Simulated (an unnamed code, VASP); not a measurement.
**Two plane-wave programs on Al3H**

Contents of INCAR:

```
ALGO = Normal ; EDIFF = 1E-6
EDIFFG = -0.01 ; ENCUT = 600
GGA = PE ; IBRION = 2
ISIF = 3 ; ISMEAR = 0
LASPH = T ; LCHARG = F
LREAL = F ; LWAVE = F
NELM = 80 ; NSW = 100
PREC = Accurate ; SIGMA = 0.1
```

File KPOINTS:

```
k-points
0
Gamma
  8 8 8
```

POSCAR

```
Al3H
1.0
    4.7632030773      0.0000000000      0.0000000000
    0.0000000000      5.4676227013      0.0000000000
   -0.6431472070      0.0000000000      4.7759895020
Al H
6 2
Direct
    0.9835115756      0.0000000000      0.5835049657
    0.9831372465      0.5000000000      0.5739084707
    0.5893306610      0.0000000000      0.9946744146
    0.4600371070      0.5000000000      0.9856759334
    0.4723471699      0.7533071720      0.4791442612
    0.4723471699      0.2466928280      0.4791442612
    0.0817656425      0.5000000000      0.9456139852
    0.9576571492      0.0000000000      0.9581989983
```

Input for the unnamed code:

```yaml
crystal:
  lattice:
    - [4.7632030773, 0.0, 0.0]
    - [0.0, 5.4676227013, 0.0]
    - [-0.643147207, 0.0, 4.775989502]
  atoms:
    - { symbol: Al, position: [0.9835115756, 0.0, 0.5835049657] }
    - { symbol: Al, position: [0.9831372465, 0.5, 0.5739084707] }
    - { symbol: Al, position: [0.589330661, 0.0, 0.9946744146] }
    - { symbol: Al, position: [0.460037107, 0.5, 0.9856759334] }
    - { symbol: Al, position: [0.4723471699, 0.753307172, 0.4791442612] }
    - { symbol: Al, position: [0.4723471699, 0.246692828, 0.4791442612] }
    - { symbol: H, position: [0.0817656425, 0.5, 0.9456139852] }
    - { symbol: H, position: [0.9576571492, 0.0, 0.9581989983] }
basis:
  ecutwfc: 420
kpoints:
  mp_grid: { grid: [8, 8, 8] }
hamiltonian:
  xc: pbe
scf:
  occupations: { method: gaussian, width: 0.1 }
output:
  forces: true
  stress: true
  eigenvalues: true
relax:
  adjacent_minimum: "off"
  f_tol: 0.01
  max_steps: 80
  cell: { stress_tol: 0.05 }
```

Change from the starting cell: the structure that the rattled cell fell into.

Alike in both runs: task relaxation of cell and atoms; functional PBE; k mesh 8 × 8 × 8; occupations gaussian, width 0.1 eV; no spin polarisation.

|  | VASP | unnamed code |
| --- | --- | --- |
| version | VASP 6.6.1 | unnamed code |
| potentials or method | VASP PAW PBE potentials, release 64 (Al, H) | scalar-relativistic, plane waves, PAW |
| plane-wave cutoff (eV) | 600 | 420 |
| valence electrons in the cell | 20 | 20 |

|  | VASP | unnamed code | unnamed code less VASP |
| --- | --- | --- | --- |
| gap on the k mesh at the Fermi level, each at its own relaxed structure (eV) | none | none | - |
| relaxed volume (Å³/atom) | 15.50 | 15.51 | +0.004 |
| relaxed length of the cell vector where the two differ most in proportion (Å) | 5.658 | 5.660 | +0.0029 |

A gap of «none» marks a metal or a gap that the smearing closes.

Cost of the runs:

- unnamed code: 5.8 min of wall time on 1 thread of an Arm Neoverse V2, started by `dft run input.yaml --threads 1 --pin off --max-ram 2560MiB --backend cpu --events-out ev --progress --plain --runs-dir out`.

Each time is that of a single run on a host shared with other jobs, which can slow it. The unnamed code's time covers its whole relaxation, of 11 steps. The unnamed code was a development build. These times show the scale of the cost.
